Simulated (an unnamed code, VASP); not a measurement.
## As in VASP and in the unnamed code

Contents of INCAR:

```
SYSTEM = As
ALGO = Normal
EDIFF = 1E-8
ENCUT = 400
GGA = PE
GGA_COMPAT = .False.
ISIF = 2
ISMEAR = -1
LASPH = .True.
LCHARG = .False.
LEFG = .True.
LREAL = .False.
LWAVE = .False.
NBANDS = 22
NELM = 120
PREC = Accurate
SIGMA = 0.03
```

File KPOINTS:

```
k-points
0
Gamma
  11 11 11
  0 0 0
```

Contents of POSCAR:

```
As
1.0
    1.8983620487      1.0960198399      3.5202848189
   -1.8983620487      1.0960198399      3.5202848189
    0.0000000000     -2.1920396797      3.5202848189
As
2
Direct
    0.2275400000      0.2275400000      0.2275400000
    0.7724600000      0.7724600000      0.7724600000
```

Input for the unnamed code:

```yaml
crystal:
  lattice:
    - [1.8983620487, 1.0960198399, 3.5202848189]
    - [-1.8983620487, 1.0960198399, 3.5202848189]
    - [0.0, -2.1920396797, 3.5202848189]
  atoms:
    - { symbol: As, position: [0.22754, 0.22754, 0.22754] }
    - { symbol: As, position: [0.77246, 0.77246, 0.77246] }
kpoints:
  mp_grid: { grid: [11, 11, 11] }
scf:
  occupations: { method: fermi_dirac, width: 0.03 }
hamiltonian:
  xc: pbe
  pseudopotentials: { kind: paw }
output:
  forces: true
  stress: true
  eigenvalues: true
  efg: { contact_densities: true }
```

Change from the starting cell: volume scaled by 1.03, PAW files.

Alike in both runs: task electric field gradients; functional PBE; k mesh 11 × 11 × 11; occupations fermi-dirac, width 0.03 eV; no spin polarisation.

|  | VASP | unnamed code |
| --- | --- | --- |
| version | VASP 6.6.1 | unnamed code |
| potentials or method | VASP PAW PBE potentials, release 64 (As_d) | PAW with the unnamed code's default frozen-core files, scalar-relativistic |
| plane-wave cutoff (eV) | 400 | 420 |
| valence electrons in the cell | 30 | 30 |

|  | VASP | unnamed code | unnamed code less VASP |
| --- | --- | --- | --- |
| rms of the force components (eV/Å) | 0.026 | 0.018 | -0.0078 |
| size of Vzz on the site where it differs most (V/Å²) | 48.1 | 50.4 | +2.27 |

Atom by atom the forces differ by 0.008 eV/Å (rms over components). With one functional, cell and mesh, what is left measures potentials, basis and numerics.
